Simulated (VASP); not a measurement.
BaMgPF:

```xyz
8
Lattice="4.3339 0.0000 0.0000 0.0000 4.3339 0.0000 0.0000 0.0000 9.5733" Properties=species:S:1:pos:R:3 pbc="T T T"
Ba    2.1669    0.0000    1.5370
Ba    0.0000    2.1669    8.0363
P     2.1669    0.0000    6.2526
P     0.0000    2.1669    3.3207
Mg    2.1669    2.1669    4.7866
Mg    0.0000    0.0000    4.7866
F     2.1669    2.1669    0.0000
F     0.0000    0.0000    0.0000
```

* Program: VASP 6.6.1
* Task: relaxation of cell and atoms
* Functional: PBEsol
* Potentials or basis: VASP PAW PBE potentials, release 64 (Ba_sv, P, Mg, F)
* Cutoff: 600 eV
* k mesh: 6 × 6 × 4
* Occupations: gaussian, width 0.02 eV
* Spin: no spin polarisation

At the start: pressure -1.6 GPa; volume 22.48 Å³/atom.

Question: How do energy, volume and symmetry change on relaxing?

Answer: Over 7 steps the energy falls by 3.5 meV/atom and the volume is 21.78 Å³/atom (-3.1 %); space group P4/nmm (No. 129, to 0.1 Å) before and after.

Step by step:
```tsv
step	energy change (eV)	largest force (eV/Å)	pressure (GPa)	volume (Å³)
1	0.0000	0.0604	-1.57	179.81
2	-0.0236	0.1416	0.27	174.14
3	-0.0243	0.1171	-0.02	174.98
4	-0.0262	0.0798	-0.01	174.69
5	-0.0275	0.0239	0.01	174.17
6	-0.0276	0.0146	0.00	174.19
7	-0.0276	0.0042	-0.02	174.24
```

Final structure:
```
CELL_PARAMETERS angstrom
4.29696 0.00000 0.00000
0.00000 4.29696 0.00000
0.00000 0.00000 9.43680
ATOMIC_POSITIONS crystal
Ba 0.50000 0.00000 0.16108
Ba 0.00000 0.50000 0.83892
P 0.50000 0.00000 0.65501
P 0.00000 0.50000 0.34499
Mg 0.50000 0.50000 0.50000
Mg 0.00000 0.00000 0.50000
F 0.50000 0.50000 0.00000
F 0.00000 0.00000 0.00000
```

Caveat: the PAW data sets were made with another functional, which shifts forces and pressure a little.

Cost: the PBEsol cell relaxation behind this (8 atoms in its input) took 17 min (wall time) on one MPI rank of Intel Xeon Platinum 8259CL (Skylake/Cascade Lake). The command was `mpirun -np 1 vasp_std > vasp.out`. The host was shared with other jobs.
